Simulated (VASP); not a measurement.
# Mo in VASP: single point with PBEsol

Aim: the single point of Mo with PBEsol.

Everything below comes from runs of VASP 6.6.1. Logs are shortened: lines on timing, memory, paths and dates and some standing lists are left out, and cuts for length are marked.

**1. The cell of the first run**

The cell holds a slab with vacuum, 4 atoms: a = 3.183 Å, b = 3.183 Å, c = 25.655 Å, α = 90.00°, β = 90.00°, γ = 90.00°.

**2. Single point, PBEsol**

The input, INCAR:

```
SYSTEM = Mo
PREC     = Accurate       ! precision mode
ENCUT    = 400            ! plane-wave cutoff, eV
EDIFF    = 1E-6           ! SCF threshold, eV
ISMEAR   = 1              ! smearing method
SIGMA    = 0.1            ! smearing width, eV
LREAL    = .False.        ! projectors in reciprocal space
LASPH    = .True.         ! aspherical terms in the spheres
NELM     = 120            ! most SCF steps
ALGO     = Normal         ! electronic algorithm
ISIF     = 2              ! what is computed and relaxed
LWAVE    = .False.        ! write WAVECAR
LCHARG   = .False.        ! write CHGCAR
LDIPOL   = .True.       
IDIPOL   = 3            
DIPOL    = 0.5 0.5 0.661
GGA      = PS             ! functional
NBANDS   = 36             ! bands
GGA_COMPAT= .False.      
NELMDL   = -8
```

The input, KPOINTS:

```
regular mesh
0
Gamma
  10 10 1
  0 0 0
```

The input, POSCAR:

```
Mo
1.0
    3.1831898950      0.0000000000      0.0000000000
    0.0000000000      3.1831898950      0.0000000000
    0.0000000000      0.0000000000     25.6548486689
Mo
4
Direct
    0.0000000000      0.0000000000      0.5748906225
    0.5000000000      0.5000000000      0.6293914969
    1.0000000000      0.0000000000      0.6945139833
    0.5000000000      0.5000000000      0.7452118226
```

Potentials or basis: VASP PAW PBE potentials, release 64 (Mo_sv).

Started as:

```sh
> cat potpaw_PBE.64/Mo_sv/POTCAR > POTCAR
> mpirun -np 1 vasp_std > vasp.out
```

OUTCAR:

```text
SYSTEM = Mo
   PREC = Accurate
   ENCUT = 400
   EDIFF = 1E-6
   ISMEAR = 1
   LREAL = .False.
   LASPH = .True.
   NELM = 120
   ISIF = 2
   GGA = PS
   NELMDL = -8

 ion  position               nearest neighbor table
   1  0.000  0.000  0.575-   2 2.65   2 2.65   2 2.65   2 2.65   3 3.07
   2  0.500  0.500  0.629-   1 2.65   1 2.65   1 2.65   1 2.65   3 2.80   3 2.80   3 2.80   3 2.80
                             4 2.97
   3  0.000  0.000  0.695-   4 2.60   4 2.60   4 2.60   4 2.60   2 2.80   2 2.80   2 2.80   2 2.80
                             1 3.07
   4  0.500  0.500  0.745-   3 2.60   3 2.60   3 2.60   3 2.60   2 2.97

  LATTYP: Found a simple tetragonal cell.
 ALAT       =     3.1831898950
 C/A-ratio  =     8.0594779184

  Lattice vectors:

 A1 = (   3.1831898950,   0.0000000000,   0.0000000000)
 A2 = (   0.0000000000,   3.1831898950,   0.0000000000)
 A3 = (   0.0000000000,   0.0000000000,  25.6548486689)

Analysis of symmetry for initial positions (statically):
=====================================================================
 Subroutine PRICEL returns:
 Original cell was already a primitive cell.

 Routine SETGRP: Setting up the symmetry group for a
 simple tetragonal supercell.

 Subroutine GETGRP returns: Found  8 space group operations
 (whereof  8 operations were pure point group operations)
 out of a pool of 16 trial point group operations.

The static configuration has the point symmetry C_4v.

Analysis of symmetry for dynamics (positions and initial velocities):
=====================================================================
 Subroutine PRICEL returns:
 Original cell was already a primitive cell.

 Routine SETGRP: Setting up the symmetry group for a
 simple tetragonal supercell.

 Subroutine GETGRP returns: Found  8 space group operations
 (whereof  8 operations were pure point group operations)
 out of a pool of 16 trial point group operations.

The dynamic configuration has the point symmetry C_4v.

 Subroutine INISYM returns: Found  8 space group operations
 (whereof  8 operations are pure point group operations),
 and found     1 'primitive' translations

----------------------------------------------------------------------------------------

                                     Primitive cell

  volume of cell :     259.9528

  direct lattice vectors                    reciprocal lattice vectors
[... 92 lines left out ...]
   NFREE  =      0    steps in history (QN), initial steepest desc. (CG)
   ISIF   =      2    stress and relaxation
   ISYM   =      2    0-nonsym 1-usesym 2-fastsym
   POTIM  = 0.5000    time-step for ionic-motion
   TEBEG  =    0.0;   TEEND  =   0.0 temperature during run
   PSTRESS=    0.0 pullay stress
   NELECT =      56.0000    total number of electrons
   NUPDOWN=      -1.0000    fix difference up-down
   EMIN   =  10.00;   EMAX   =-10.00  energy-range for DOS
   EFERMI =   0.00;   METHOD = LEGACY
   ISMEAR =     1;   SIGMA  =   0.10  broadening in eV -4-tet -1-fermi 0-gaus
   EFERMI_NEDOS =   21; number of points for ismear=-14 and -15
   IALGO  =     38    algorithm
   IMIX   =      4    mixing-type and parameters
     AMIX     =   0.40;   BMIX     =  1.00
     AMIX_MAG =   1.60;   BMIX_MAG =  1.00
  volume/ion in A,a.u.               =      64.99       438.56
  Fermi-wavevector in a.u.,A,eV,Ry     =   0.981385  1.854548 13.103990  0.963116
  Thomas-Fermi vector in A             =   2.112387
   LORBIT       =      0    0 simple, 1 ext, 2 COOP (PROOUT), +10 PAW based schemes
   GGA     = PS    functional components
   LHFCALC =     F    Hartree Fock is set to
   AEXX    =    0.0000 exact exchange contribution
   IVDW    =     0    specifies the selected vdW correction
   LEPSILON=     F    determine dielectric tensor
   LRPA    =     F    only Hartree local field effects (RPA)
 non-spin polarized calculation
 Methfessel and Paxton  Order N= 1 SIGMA  =   0.10
  energy-cutoff  :      400.00
  volume of cell :      259.95
 maximum number of plane-waves:      4787
 NGX is ok and might be reduce to    24

 dipolmoment           0.000000      0.000000     -0.001944 electrons x Angstroem

 number of electron      56.0000008 magnetization

 dipolmoment           0.000000      0.000000      0.004590 electrons x Angstroem

 Free energy of the ion-electron system (eV)
  ---------------------------------------------------
  ext. energy  EPLUGINS =         0.00000000
  ---------------------------------------------------
  free energy    TOTEN  =       -42.59097463 eV

  energy without entropy =      -42.58625061  energy(sigma->0) =      -42.58939996

 E-fermi :   0.0018     XC(G=0):  -4.1184

 val. band max:       -0.0004691081   @ k =   0.1000   0.1000   0.0000
 cond. band min:       0.0169288869   @ k =   0.5000   0.1000   0.0000
 fundamental gap:      0.0173979950
 Fermi energy:         0.0018304841

 k-point     1 :       0.0000    0.0000    0.0000
  band No.  band energies     occupation
      1     -60.8045      2.00000
      2     -60.6578      2.00000
      3     -60.3453      2.00000
      4     -60.2408      2.00000
      5     -35.0808      2.00000
      6     -35.0808      2.00000
[... 808 lines left out ...]
     35       2.8262      0.00000
     36       2.8454      0.00000

------------------------ aborting loop because EDIFF is reached ----------------------------------------

 vacuum level on the upper side and lower side of the slab       (xc-potential included)         0.033        -0.047

  FORCE on cell =-STRESS in cart. coord.  units (eV):
  Direction    XX          YY          ZZ          XY          YZ          ZX
  --------------------------------------------------------------------------------------
  -------------------------------------------------------------------------------------
  Total       -6.8491479     -6.8491479     -1.9695517      0.0000000     -0.0000000      0.0000000
  in kB      -42.2136180    -42.2136180    -12.1390141      0.0000000     -0.0000000      0.0000000
  external PRESSURE =     -32.1887500 kB  Pullay stress =       0.0000000 kB

 VOLUME and BASIS-vectors are now :
 -----------------------------------------------------------------------------
  energy-cutoff  :      400.00
  volume of cell :      259.95
      direct lattice vectors                 reciprocal lattice vectors
     3.183189895  0.000000000  0.000000000     0.314150281  0.000000000  0.000000000
     0.000000000  3.183189895  0.000000000     0.000000000  0.314150281  0.000000000
     0.000000000  0.000000000 25.654848669     0.000000000  0.000000000  0.038978987

 POSITION                                       TOTAL-FORCE (eV/Angst)
 -----------------------------------------------------------------------------------
      0.00000      0.00000     14.74873        -0.000000      0.000000      1.036566
      1.59159      1.59159     16.14694        -0.000000      0.000000     -0.964331
      0.00000      0.00000     17.81765         0.000000      0.000000     -0.052216
      1.59159      1.59159     19.11830        -0.000000      0.000000     -0.020019
 -----------------------------------------------------------------------------------
    total drift:                                0.000000      0.000000     -0.000535

  FREE ENERGIE OF THE ION-ELECTRON SYSTEM (eV)
  ---------------------------------------------------
  free  energy   TOTEN  =       -42.5909746322 eV

  energy  without entropy=      -42.5862506052  energy(sigma->0) =      -42.58939996

 vacuum level on the upper side and lower side of the slab         3.969         3.888
```

OSZICAR:

```text
N       E                     dE             d eps       ncg     rms          rms(c)
DAV:   1     0.386811530501E+03    0.38681E+03   -0.32814E+04  2256   0.109E+03
DAV:   2    -0.318685711840E+02   -0.41868E+03   -0.41052E+03  1828   0.342E+02
DAV:   3    -0.465696528593E+02   -0.14701E+02   -0.14055E+02  1864   0.527E+01
[... 25 lines left out ...]
DAV:  29    -0.425909595259E+02   -0.21265E-04   -0.17980E-06  1236   0.617E-03    0.210E-03
DAV:  30    -0.425909693331E+02   -0.98073E-05   -0.56487E-07  1056   0.319E-03    0.637E-04
DAV:  31    -0.425909722838E+02   -0.29506E-05   -0.14670E-07   968   0.149E-03    0.646E-04
DAV:  32    -0.425909743658E+02   -0.20820E-05   -0.91438E-08   964   0.112E-03    0.245E-04
DAV:  33    -0.425909746322E+02   -0.26640E-06   -0.19106E-08   824   0.537E-04
   1 F= -.42590975E+02 E0= -.42589400E+02  d E =-.472403E-02
```

stdout:

```text
POSCAR found type information on POSCAR Mo
 POSCAR found :  1 types and       4 ions
 scaLAPACK will be used
 -----------------------------------------------------------------------------
|                                                                             |
|                                                                             |
|     You enforced a specific xc type in the INCAR file but a different       |
|     I HOPE YOU KNOW WHAT YOU ARE DOING!                                     |
|                                                                             |
 -----------------------------------------------------------------------------

 LDA part: xc-table for (Slater+PW92), standard interpolation
 POSCAR, INCAR and KPOINTS ok, starting setup
 FFT: planning ... GRIDC
 FFT: planning ... GRID_SOFT
 FFT: planning ... GRID
 WAVECAR not read
 entering main loop
```

Run time: 3.7 min. Hardware: 1 thread of Intel Xeon 8481C, shared host; peak memory 0.35 GiB.

Results:

```yaml
Free_energy: -42.5910 eV
Largest_force: 1.037 eV/Å
Band_gap_on_the_k_mesh: zero (bands 28 and 29 overlap by 1.63 eV)
```

Forces in eV/Å, atoms in the order of the input:
```
Mo   0.000  0.000  1.037
Mo   0.000  0.000 -0.964
Mo   0.000  0.000 -0.052
Mo   0.000  0.000 -0.020
```

Levels at points of the mesh, in eV from the Fermi level:
| k point | band 24 | band 25 | band 26 | band 27 | band 28 | band 29 | band 30 | band 31 | band 32 | band 33 |
| --- | --- | --- | --- | --- | --- | --- | --- | --- | --- | --- |
| (0.00, 0.00, 0.00) | -0.83 | -0.83 | -0.27 | -0.27 | -0.24 | -0.05 | -0.04 | 0.16 | 0.83 | 0.83 |
| (0.50, 0.00, 0.00) | -2.12 | -1.03 | -0.97 | -0.09 | -0.07 | 1.03 | 1.29 | 1.67 | 1.86 | 2.61 |
| (0.50, 0.50, 0.00) | -1.95 | -1.06 | -1.06 | 1.40 | 1.46 | 1.46 | 1.52 | 2.12 | 2.35 | 2.48 |

Caveat: the PAW data sets were made with another functional, which shifts forces and pressure a little.
